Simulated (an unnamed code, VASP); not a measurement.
# Cs3H in VASP and in the unnamed code

INCAR

```
PREC     = Accurate       # precision mode
ENCUT    = 520            # plane-wave cutoff, eV
EDIFF    = 1E-6           # SCF threshold, eV
ISMEAR   = 0              # smearing method
SIGMA    = 0.1            # smearing width, eV
LREAL    = False          # projectors in reciprocal space
LASPH    = True           # aspherical terms in the spheres
NELM     = 100            # most SCF steps
ALGO     = Fast           # electronic algorithm
ISIF     = 2              # what is computed and relaxed
LWAVE    = False          # write WAVECAR
LCHARG   = False          # write CHGCAR
GGA      = PE             # functional
NBANDS   = 22             # bands
```

File KPOINTS:

```
Automatic mesh
0
Gamma
  6 6 6
```

The input POSCAR:

```
Cs3H
1.0
   -2.1223033100      2.9643460600      6.0011613700
    2.1223033100     -2.9643460600      6.0011613700
    2.1223033100      2.9643460600     -6.0011613700
Cs H
3 1
Direct
    0.7565909000      0.7565909000      0.0000000000
    0.2434091000      0.2434091000      0.0000000000
    0.0000000000      0.5000000000      0.5000000000
    0.5000000000      0.0000000000      0.5000000000
```

Input for the unnamed code:

```yaml
crystal:
  lattice:
    - [-2.12230331, 2.96434606, 6.00116137]
    - [2.12230331, -2.96434606, 6.00116137]
    - [2.12230331, 2.96434606, -6.00116137]
  atoms:
    - { symbol: Cs, position: [0.7565909, 0.7565909, 0.0] }
    - { symbol: Cs, position: [0.2434091, 0.2434091, 0.0] }
    - { symbol: Cs, position: [0.0, 0.5, 0.5] }
    - { symbol: H, position: [0.5, 0.0, 0.5] }
basis:
  ecutwfc: 420
kpoints:
  mp_grid: { grid: [6, 6, 6] }
hamiltonian:
  xc: pbe
scf:
  occupations: { method: gaussian, width: 0.1 }
  lower_state_search: "off"
output:
  forces: true
  stress: true
  eigenvalues: true
```

Change from the starting cell: species swapped into the TiMo3 type (Immm, No. 71).

Alike in both runs: task single point; functional PBE; k mesh 6 × 6 × 6; occupations gaussian, width 0.1 eV; no spin polarisation.

|  | VASP | unnamed code |
| --- | --- | --- |
| version | VASP 6.6.1 | unnamed code |
| potentials or method | VASP PAW PBE potentials, release 64 (Cs_sv, H) | scalar-relativistic, plane waves, PAW |
| plane-wave cutoff (eV) | 520 | 420 |
| valence electrons in the cell | 28 | 28 |

|  | VASP | unnamed code | unnamed code less VASP |
| --- | --- | --- | --- |
| gap on the k mesh at the Fermi level (eV) | none | none | - |
| pressure (GPa) | 3.6 | 3.5 | -0.12 |
| traceless stress, the component that is largest in VASP (GPa) | 1.69 | 1.70 | +0.007 |
| rms of the force components (eV/Å) | 0.222 | 0.216 | -0.0065 |

Atom by atom the forces differ by 0.006 eV/Å (rms over components). A gap of «none» marks a metal or a gap that the smearing closes.

Neither program's run includes spin-orbit coupling.

How long it took:

|  | VASP | unnamed code |
| --- | --- | --- |
| wall time | not given | 7.9 s |
| run on | 1 core | 1 thread |
| processor | virtual AMD Turin | Intel Xeon Platinum 8375C (Ice Lake) |
| launch command | `mpirun -np 1 vasp_std > vasp.out` | `dft run input.yaml --threads 1 --pin off --max-ram 2560MiB --backend cpu --events-out ev --progress --plain --runs-dir out` |

Each run was timed once on a shared host, so it is rough. A run may also have computed things that aren't shown. The unnamed code was a development build. These times show the scale of the cost.
